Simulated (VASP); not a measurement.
# Al3Pd in VASP: a series of runs

Al3Pd is run at these levels: PBEsol, r2SCAN; tasks: single point.

All numbers are computed with VASP 6.6.1; they aren't measurements. Logs are shortened: lines on timing, memory, paths and dates and some standing lists are left out, and cuts for length are marked.

**1. The cell of the first run**

Symmetry: Pm-3m, No. 221, cubic system. Conventional cell: a = 3.875 Å, b = 3.875 Å, c = 3.875 Å, α = 90.00°, β = 90.00°, γ = 90.00°. Pd (site symmetry m-3m) has 12 Al at 2.74 Å within 3.6 Å. Within 3.6 Å of Al (site symmetry 4/mmm) lie 4 Pd at 2.74 Å and 8 Al at 2.74 Å.

**2. Single point, PBEsol**

INCAR

```
PREC     = Accurate       # precision mode
ENCUT    = 500            # plane-wave cutoff, eV
EDIFF    = 1E-6           # SCF threshold, eV
ISMEAR   = -1             # smearing method
SIGMA    = 0.05           # smearing width, eV
LREAL    = False          # projectors in reciprocal space
LASPH    = True           # aspherical terms in the spheres
NELM     = 120            # most SCF steps
ALGO     = Normal         # electronic algorithm
ISIF     = 2              # what is computed and relaxed
LWAVE    = False          # write WAVECAR
LCHARG   = False          # write CHGCAR
GGA      = PS             # functional
NBANDS   = 18             # bands
GGA_COMPAT= False
```

KPOINTS

```
Automatic mesh
0
Gamma
  7 7 7
```

POSCAR

```
Al3Pd
1.0
    3.8747600244      0.0000000000      0.0000000000
    0.0000000000      3.8747600244      0.0000000000
    0.0000000000      0.0000000000      3.8747600244
Pd Al
1 3
Direct
    0.0000000000      0.0000000000      0.0000000000
    0.5000000000      0.5000000000      0.0000000000
    0.5000000000      0.0000000000      0.5000000000
    0.0000000000      0.5000000000      0.5000000000
```

Potentials or basis: VASP PAW PBE potentials, release 64 (Pd, Al).

Started as:

```sh
$ cat potpaw_PBE.64/Pd/POTCAR potpaw_PBE.64/Al/POTCAR > POTCAR
$ mpirun -np 1 vasp_std > vasp.out
```

OUTCAR:

```text
PREC = Accurate
   ENCUT = 500
   EDIFF = 1E-6
   ISMEAR = -1
   LREAL = False
   LASPH = True
   NELM = 120
   ISIF = 2
   GGA = PS

 ion  position               nearest neighbor table
   1  0.000  0.000  0.000-   2 2.74   3 2.74   4 2.74   3 2.74   4 2.74   2 2.74   4 2.74   4 2.74
                             2 2.74   3 2.74   3 2.74   2 2.74
   2  0.500  0.500  0.000-   1 2.74   3 2.74   4 2.74   3 2.74   4 2.74   1 2.74   3 2.74   3 2.74
                             1 2.74   4 2.74   4 2.74   1 2.74
   3  0.500  0.000  0.500-   1 2.74   2 2.74   4 2.74   1 2.74   2 2.74   2 2.74   4 2.74   2 2.74
                             1 2.74   4 2.74   1 2.74   4 2.74
   4  0.000  0.500  0.500-   1 2.74   2 2.74   3 2.74   1 2.74   2 2.74   1 2.74   3 2.74   1 2.74
                             2 2.74   3 2.74   2 2.74   3 2.74

  LATTYP: Found a simple cubic cell.
 ALAT       =     3.8747600244

  Lattice vectors:

 A1 = (   3.8747600244,   0.0000000000,   0.0000000000)
 A2 = (   0.0000000000,   3.8747600244,   0.0000000000)
 A3 = (   0.0000000000,   0.0000000000,   3.8747600244)

Analysis of symmetry for initial positions (statically):
=====================================================================
 Subroutine PRICEL returns:
 Original cell was already a primitive cell.

 Routine SETGRP: Setting up the symmetry group for a
 simple cubic supercell.

 Subroutine GETGRP returns: Found 48 space group operations
 (whereof 48 operations were pure point group operations)
 out of a pool of 48 trial point group operations.

The static configuration has the point symmetry O_h .

Analysis of symmetry for dynamics (positions and initial velocities):
=====================================================================
 Subroutine PRICEL returns:
 Original cell was already a primitive cell.

 Routine SETGRP: Setting up the symmetry group for a
 simple cubic supercell.

 Subroutine GETGRP returns: Found 48 space group operations
 (whereof 48 operations were pure point group operations)
 out of a pool of 48 trial point group operations.

The dynamic configuration has the point symmetry O_h .

 Subroutine INISYM returns: Found 48 space group operations
 (whereof 48 operations are pure point group operations),
 and found     1 'primitive' translations

----------------------------------------------------------------------------------------

                                     Primitive cell

  volume of cell :      58.1747

  direct lattice vectors                    reciprocal lattice vectors
[... 86 lines left out ...]
   EDIFF  = 0.1E-05   stopping-criterion for ELM
   LREAL  =      F    real-space projection
   EDIFFG = 0.1E-04   stopping-criterion for IOM
   NSW    =      0    number of steps for IOM
   IBRION =     -1    ionic relax: 0-MD 1-quasi-New 2-CG
   NFREE  =      0    steps in history (QN), initial steepest desc. (CG)
   ISIF   =      2    stress and relaxation
   ISYM   =      2    0-nonsym 1-usesym 2-fastsym
   POTIM  = 0.5000    time-step for ionic-motion
   TEBEG  =    0.0;   TEEND  =   0.0 temperature during run
   PSTRESS=    0.0 pullay stress
   NELECT =      19.0000    total number of electrons
   NUPDOWN=      -1.0000    fix difference up-down
   EMIN   =  10.00;   EMAX   =-10.00  energy-range for DOS
   EFERMI =   0.00;   METHOD = LEGACY
   ISMEAR =    -1;   SIGMA  =   0.05  broadening in eV -4-tet -1-fermi 0-gaus
   EFERMI_NEDOS =   21; number of points for ismear=-14 and -15
   IALGO  =     38    algorithm
   IMIX   =      4    mixing-type and parameters
     AMIX     =   0.40;   BMIX     =  1.00
     AMIX_MAG =   1.60;   BMIX_MAG =  1.00
  volume/ion in A,a.u.               =      14.54        98.15
  Fermi-wavevector in a.u.,A,eV,Ry     =   1.127408  2.130493 17.293677  1.271049
  Thomas-Fermi vector in A             =   2.264094
   LORBIT       =      0    0 simple, 1 ext, 2 COOP (PROOUT), +10 PAW based schemes
   GGA     = PS    functional components
   LHFCALC =     F    Hartree Fock is set to
   AEXX    =    0.0000 exact exchange contribution
   IVDW    =     0    specifies the selected vdW correction
   LEPSILON=     F    determine dielectric tensor
   LRPA    =     F    only Hartree local field effects (RPA)
 non-spin polarized calculation
  energy-cutoff  :      500.00
  volume of cell :       58.17
 maximum number of plane-waves:      1489
   NGX = 15   NGY = 15   NGZ = 15

 number of electron      19.0000007 magnetization

 Free energy of the ion-electron system (eV)
  ---------------------------------------------------
  ext. energy  EPLUGINS =         0.00000000
  ---------------------------------------------------
  free energy    TOTEN  =       -19.57348273 eV

  energy without entropy =      -19.54963099  energy(sigma->0) =      -19.56155686

 E-fermi :   9.9614     XC(G=0): -11.4029

 val. band max:        9.9404446145   @ k =   0.4286   0.4286   0.2857
 cond. band min:       9.9802510674   @ k =   0.2857   0.2857   0.2857
 fundamental gap:      0.0398064530
 Fermi energy:         9.9613668303

 k-point     1 :       0.0000    0.0000    0.0000
  band No.  band energies     occupation
      1      -1.5617      2.00000
      2       4.5458      2.00000
      3       4.5458      2.00000
      4       5.9799      2.00000
      5       5.9799      2.00000
      6       5.9799      2.00000
[... 397 lines left out ...]
      5       5.4794      2.00000
      6       5.7378      2.00000
[... 10 lines left out ...]
     17      21.9004      0.00000
     18      21.9589      0.00000

------------------------ aborting loop because EDIFF is reached ----------------------------------------

  FORCE on cell =-STRESS in cart. coord.  units (eV):
  Direction    XX          YY          ZZ          XY          YZ          ZX
  --------------------------------------------------------------------------------------
  -------------------------------------------------------------------------------------
  Total        1.8370723      1.8370723      1.8370723     -0.0000000     -0.0000000      0.0000000
  in kB       50.5943943     50.5943943     50.5943943     -0.0000000     -0.0000000      0.0000000
  external PRESSURE =      50.5943943 kB  Pullay stress =       0.0000000 kB

 VOLUME and BASIS-vectors are now :
 -----------------------------------------------------------------------------
  energy-cutoff  :      500.00
  volume of cell :       58.17
      direct lattice vectors                 reciprocal lattice vectors
     3.874760024  0.000000000  0.000000000     0.258080499  0.000000000  0.000000000
     0.000000000  3.874760024  0.000000000     0.000000000  0.258080499  0.000000000
     0.000000000  0.000000000  3.874760024     0.000000000  0.000000000  0.258080499

 POSITION                                       TOTAL-FORCE (eV/Angst)
 -----------------------------------------------------------------------------------
      0.00000      0.00000      0.00000         0.000000      0.000000      0.000000
      1.93738      1.93738      0.00000         0.000000      0.000000      0.000000
      1.93738      0.00000      1.93738         0.000000      0.000000      0.000000
      0.00000      1.93738      1.93738         0.000000      0.000000      0.000000
 -----------------------------------------------------------------------------------
    total drift:                               -0.000000     -0.000000     -0.000000

  FREE ENERGIE OF THE ION-ELECTRON SYSTEM (eV)
  ---------------------------------------------------
  free  energy   TOTEN  =       -19.5734827303 eV

  energy  without entropy=      -19.5496309944  energy(sigma->0) =      -19.56155686
```

OSZICAR:

```text
N       E                     dE             d eps       ncg     rms          rms(c)
DAV:   1     0.539135807880E+02    0.53914E+02   -0.73018E+03   720   0.844E+02
DAV:   2    -0.182644328469E+02   -0.72178E+02   -0.65976E+02   826   0.165E+02
DAV:   3    -0.204050140493E+02   -0.21406E+01   -0.21125E+01   898   0.269E+01
DAV:   4    -0.204223679127E+02   -0.17354E-01   -0.17346E-01   826   0.271E+00
DAV:   5    -0.204226105285E+02   -0.24262E-03   -0.24261E-03   834   0.326E-01    0.985E+00
DAV:   6    -0.200449921542E+02    0.37762E+00   -0.56427E+00   754   0.236E+01    0.612E+00
DAV:   7    -0.196167175702E+02    0.42827E+00   -0.10402E+00   742   0.125E+01    0.251E+00
DAV:   8    -0.195835763362E+02    0.33141E-01   -0.91701E-02   782   0.191E+00    0.829E-01
DAV:   9    -0.195736137824E+02    0.99626E-02   -0.23078E-02   766   0.164E+00    0.174E-01
DAV:  10    -0.195734862377E+02    0.12754E-03   -0.90321E-04   818   0.210E-01    0.953E-02
DAV:  11    -0.195734855467E+02    0.69100E-06   -0.18491E-05   828   0.296E-02    0.582E-02
DAV:  12    -0.195734829193E+02    0.26274E-05   -0.77576E-06   774   0.241E-02    0.634E-03
DAV:  13    -0.195734827303E+02    0.18899E-06   -0.37611E-07   414   0.675E-03
   1 F= -.19573483E+02 E0= -.19561557E+02  d E =-.238517E-01
```

Wall time 23 s (1 thread of Intel Xeon 8481C, shared host); peak memory 0.16 GiB.

What came out:

* Free energy: -19.5735 eV
* Pressure: 5.1 GPa
* Band gap on the k mesh: zero (an odd number of electrons rules out a gap without spin polarisation)

Caveat: the cell stands under pressure; the PAW data sets were made with another functional, which shifts forces and pressure a little.

**3. Single point, PBEsol**

This run uses another cell than the first one, of 15.37 Å³/atom.

INCAR

```
PREC = Accurate
ENCUT = 500
EDIFF = 1E-6
ISMEAR = -1
SIGMA = 0.05
LREAL = False
LASPH = True
NELM = 120
ALGO = Normal
ISIF = 2
LWAVE = False
LCHARG = True
GGA = PS
LELF = True
LVHAR = True
NBANDS = 18
GGA_COMPAT = False
```

KPOINTS

```
regular mesh
0
Gamma
  6 6 6
```

POSCAR

```
Al3Pd
1.0
    3.9469100000      0.0394691000      0.0000000000
    0.0394691000      3.9469100000      0.0000000000
    0.0000000000      0.0000000000      3.9469100000
Pd Al
1 3
Direct
    0.0000000000      0.0000000000      0.0000000000
    0.5000000000      0.5000000000      0.0000000000
    0.5000000000      0.0000000000      0.5000000000
    0.0000000000      0.5000000000      0.5000000000
```

Potentials or basis: VASP PAW PBE potentials, release 64 (Pd, Al).

Started as:

```sh
$ cat potpaw_PBE.64/Pd/POTCAR potpaw_PBE.64/Al/POTCAR > POTCAR
$ mpirun -np 1 vasp_std > vasp.out
```

OUTCAR:

```text
PREC = Accurate
   ENCUT = 500
   EDIFF = 1E-6
   ISMEAR = -1
   LREAL = False
   LASPH = True
   NELM = 120
   ISIF = 2
   GGA = PS

 ion  position               nearest neighbor table
   1  0.000  0.000  0.000-   2 2.76   2 2.76   3 2.79   4 2.79   3 2.79   4 2.79   4 2.79   4 2.79
                             3 2.79   3 2.79   2 2.82   2 2.82
   2  0.500  0.500  0.000-   1 2.76   1 2.76   3 2.79   4 2.79   3 2.79   3 2.79   3 2.79   4 2.79
                             4 2.79   4 2.79   1 2.82   1 2.82
   3  0.500  0.000  0.500-   4 2.76   4 2.76   1 2.79   2 2.79   2 2.79   1 2.79   2 2.79   1 2.79
                             2 2.79   1 2.79   4 2.82   4 2.82
   4  0.000  0.500  0.500-   3 2.76   3 2.76   1 2.79   2 2.79   1 2.79   1 2.79   1 2.79   2 2.79
                             2 2.79   2 2.79   3 2.82   3 2.82

  LATTYP: Found a base centered orthorhombic cell.
 ALAT       =     5.5259559150
 B/A-ratio  =     1.0202020202
 C/A-ratio  =     0.7142492739

  Lattice vectors:

 A1 = (  -0.0394691000,  -3.9469100000,   0.0000000000)
 A2 = (   3.9469100000,   0.0394691000,   0.0000000000)
 A3 = (   0.0000000000,   0.0000000000,   3.9469100000)

Analysis of symmetry for initial positions (statically):
=====================================================================
 Subroutine PRICEL returns:
 Original cell was already a primitive cell.

 Routine SETGRP: Setting up the symmetry group for a
 base centered orthorhombic supercell.

 Subroutine GETGRP returns: Found  8 space group operations
 (whereof  8 operations were pure point group operations)
 out of a pool of  8 trial point group operations.

The static configuration has the point symmetry D_2h.

Analysis of symmetry for dynamics (positions and initial velocities):
=====================================================================
 Subroutine PRICEL returns:
[... 126 lines left out ...]
   EMIN   =  10.00;   EMAX   =-10.00  energy-range for DOS
   EFERMI =   0.00;   METHOD = LEGACY
   ISMEAR =    -1;   SIGMA  =   0.05  broadening in eV -4-tet -1-fermi 0-gaus
   EFERMI_NEDOS =   21; number of points for ismear=-14 and -15
   IALGO  =     38    algorithm
   IMIX   =      4    mixing-type and parameters
     AMIX     =   0.40;   BMIX     =  1.00
     AMIX_MAG =   1.60;   BMIX_MAG =  1.00
  volume/ion in A,a.u.               =      15.37       103.72
  Fermi-wavevector in a.u.,A,eV,Ry     =   1.106836  2.091617 16.668307  1.225086
  Thomas-Fermi vector in A             =   2.243342
   LORBIT       =      0    0 simple, 1 ext, 2 COOP (PROOUT), +10 PAW based schemes
   GGA     = PS    functional components
   LHFCALC =     F    Hartree Fock is set to
   AEXX    =    0.0000 exact exchange contribution
   IVDW    =     0    specifies the selected vdW correction
   LEPSILON=     F    determine dielectric tensor
   LRPA    =     F    only Hartree local field effects (RPA)
 non-spin polarized calculation
  energy-cutoff  :      500.00
  volume of cell :       61.48
 maximum number of plane-waves:      1576
 NGX is ok and might be reduce to    30

 number of electron      19.0000003 magnetization

 Free energy of the ion-electron system (eV)
  ---------------------------------------------------
  ext. energy  EPLUGINS =         0.00000000
  ---------------------------------------------------
  free energy    TOTEN  =       -19.66689974 eV

  energy without entropy =      -19.65371349  energy(sigma->0) =      -19.66030661

 E-fermi :   9.2094     XC(G=0): -11.1603

 val. band max:        9.1791415658   @ k =   0.1667   0.1667   0.5000
 cond. band min:       9.2369228602   @ k =   0.5000   0.3333   0.5000
 fundamental gap:      0.0577812945
 Fermi energy:         9.2093669821

 k-point     1 :       0.0000    0.0000    0.0000
  band No.  band energies     occupation
      1      -1.8534      2.00000
      2       4.1529      2.00000
      3       4.1549      2.00000
      4       5.4944      2.00000
      5       5.5104      2.00000
      6       5.5274      2.00000
[... 481 lines left out ...]
      5       4.9671      2.00000
      6       4.9924      2.00000
[... 10 lines left out ...]
     17      16.9785      0.00000
     18      18.8127      0.00000

 [... further k-points ...]
[... 5 lines left out ...]
  --------------------------------------------------------------------------------------
  -------------------------------------------------------------------------------------
  Total       -0.7631398     -0.7631398     -0.7765725      0.0373461      0.0000000      0.0000000
  in kB      -19.8877871    -19.8877871    -20.2378482      0.9732564      0.0000000      0.0000000
  external PRESSURE =     -20.0044741 kB  Pullay stress =       0.0000000 kB

 VOLUME and BASIS-vectors are now :
 -----------------------------------------------------------------------------
  energy-cutoff  :      500.00
  volume of cell :       61.48
      direct lattice vectors                 reciprocal lattice vectors
     3.946910000  0.039469100  0.000000000     0.253388096 -0.002533881  0.000000000
     0.039469100  3.946910000  0.000000000    -0.002533881  0.253388096  0.000000000
     0.000000000  0.000000000  3.946910000     0.000000000  0.000000000  0.253362757

 POSITION                                       TOTAL-FORCE (eV/Angst)
 -----------------------------------------------------------------------------------
      0.00000      0.00000      0.00000         0.000000      0.000000      0.000000
      1.99319      1.99319      0.00000        -0.000000      0.000000      0.000000
      1.97345      0.01973      1.97345         0.000000      0.000000      0.000000
      0.01973      1.97345      1.97345         0.000000      0.000000      0.000000
 -----------------------------------------------------------------------------------
    total drift:                                0.000000     -0.000000      0.000000

  FREE ENERGIE OF THE ION-ELECTRON SYSTEM (eV)
  ---------------------------------------------------
  free  energy   TOTEN  =       -19.6668997400 eV

  energy  without entropy=      -19.6537134891  energy(sigma->0) =      -19.66030661
```

OSZICAR:

```text
N       E                     dE             d eps       ncg     rms          rms(c)
DAV:   1     0.514266015461E+02    0.51427E+02   -0.70621E+03  1872   0.837E+02
DAV:   2    -0.183577084402E+02   -0.69784E+02   -0.64050E+02  2168   0.162E+02
DAV:   3    -0.203504473005E+02   -0.19927E+01   -0.19699E+01  2416   0.261E+01
DAV:   4    -0.203656747847E+02   -0.15227E-01   -0.15222E-01  2150   0.254E+00
DAV:   5    -0.203658939347E+02   -0.21915E-03   -0.21915E-03  2280   0.310E-01    0.861E+00
DAV:   6    -0.200028688774E+02    0.36303E+00   -0.41241E+00  1988   0.203E+01    0.492E+00
DAV:   7    -0.197082357438E+02    0.29463E+00   -0.74729E-01  1964   0.104E+01    0.222E+00
DAV:   8    -0.196721199660E+02    0.36116E-01   -0.62768E-02  2018   0.132E+00    0.560E-01
DAV:   9    -0.196670769833E+02    0.50430E-02   -0.10390E-02  2028   0.108E+00    0.173E-01
DAV:  10    -0.196669070078E+02    0.16998E-03   -0.65531E-04  2100   0.187E-01    0.697E-02
DAV:  11    -0.196669020940E+02    0.49139E-05   -0.26797E-05  2164   0.437E-02    0.446E-02
DAV:  12    -0.196668999398E+02    0.21542E-05   -0.58724E-06  2034   0.135E-02    0.495E-03
DAV:  13    -0.196668997400E+02    0.19979E-06   -0.34922E-07  1068   0.508E-03
   1 F= -.19666900E+02 E0= -.19660307E+02  d E =-.131863E-01
```

stdout:

```text
POSCAR found type information on POSCAR PdAl
 POSCAR found :  2 types and       4 ions
 scaLAPACK will be used
 -----------------------------------------------------------------------------
|                                                                             |
|                                                                             |
|     You enforced a specific xc type in the INCAR file but a different       |
|     I HOPE YOU KNOW WHAT YOU ARE DOING!                                     |
|                                                                             |
 -----------------------------------------------------------------------------

 LDA part: xc-table for (Slater+PW92), standard interpolation
 POSCAR, INCAR and KPOINTS ok, starting setup
 FFT: planning ... GRIDC
 FFT: planning ... GRID_SOFT
 FFT: planning ... GRID
 WAVECAR not read
 entering main loop
```

Run time: 48 s. Hardware: 1 thread of Intel Xeon 8481C, shared host; peak memory 0.2 GiB.

What came out:

* Free energy: -19.6669 eV
* Pressure: -2.0 GPa
* Band gap on the k mesh: zero (an odd number of electrons rules out a gap without spin polarisation)

Stress tensor (GPa, compression positive):
```
-1.99  0.10  0.00
 0.10 -1.99  0.00
 0.00  0.00 -2.02
```

Levels at points of the mesh, in eV from the Fermi level:
| k point | band 7 | band 8 | band 9 | band 10 | band 11 | band 12 |
| --- | --- | --- | --- | --- | --- | --- |
| (0.00, 0.00, 0.00) | -2.33 | -2.30 | -2.26 | 0.05 | 1.80 | 1.80 |
| (0.50, 0.00, 0.00) | -3.15 | 0.48 | 0.53 | 0.91 | 1.15 | 1.16 |
| (0.50, 0.50, 0.00) | -3.19 | -2.81 | -2.53 | 1.12 | 3.46 | 3.68 |
| (0.00, 0.00, 0.50) | -3.15 | 0.52 | 0.55 | 0.90 | 1.05 | 1.27 |
| (0.50, 0.00, 0.50) | -3.19 | -2.81 | -2.53 | 1.11 | 3.53 | 3.58 |
| (0.50, 0.50, 0.50) | -3.64 | -3.17 | -3.17 | -1.30 | -0.73 | -0.64 |

Caveat: the PAW data sets were made with another functional, which shifts forces and pressure a little.

(Continued in part 2 of 2.)

The gap in the log of VASP goes by the Fermi energy; the results here count the filled bands.